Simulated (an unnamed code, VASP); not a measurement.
# Nb2SiB2 in VASP and in the unnamed code

```xyz
5
Lattice="3.3657 0.0000 0.0000 -1.6829 2.9148 0.0000 0.0000 0.0000 5.9429" Properties=species:S:1:pos:R:3 pbc="T T T"
Nb    0.0000    1.9432    1.2525
Nb    1.6829    0.9716    4.6904
Si    0.0000    0.0000    2.9715
B     0.0000    1.9432    5.2008
B     1.6829    0.9716    0.7421
```

Change from the starting cell: species swapped into the Ce2SeO2 type (P-3m1, No. 164).

Alike in both runs: task single point; functional PBE; k mesh 6 × 6 × 4; occupations gaussian, width 0.1 eV; no spin polarisation.

|  | VASP | unnamed code |
| --- | --- | --- |
| version | VASP 6.6.1 | unnamed code |
| potentials or method | VASP PAW PBE potentials, release 64 (Nb_sv, Si, B) | scalar-relativistic, plane waves, PAW |
| plane-wave cutoff (eV) | 520 | 420 |
| valence electrons in the cell | 36 | 36 |

The unnamed code gave:

- gap on the k mesh at the Fermi level (eV): none
- rms of the force components (eV/Å): 1.287

Question: Estimate VASP's values.

Answer: gap on the k mesh at the Fermi level (eV): none; rms of the force components (eV/Å): 1.285.

Atom by atom the forces differ by 0.002 eV/Å (rms over components). A gap of «none» marks a metal or a gap that the smearing closes.

Run times:

- unnamed code: 3.1 s of wall time on 1 thread of an Intel Xeon Platinum 8259CL (Skylake/Cascade Lake), started by `dft run input.yaml --threads 1 --pin off --max-ram 2560MiB --backend cpu --events-out ev --progress --plain --runs-dir out`.

Each run was timed once on a host shared with other jobs, which can slow it. A run may also have computed things that aren't shown. The unnamed code was a development build. These times show the scale of the cost.
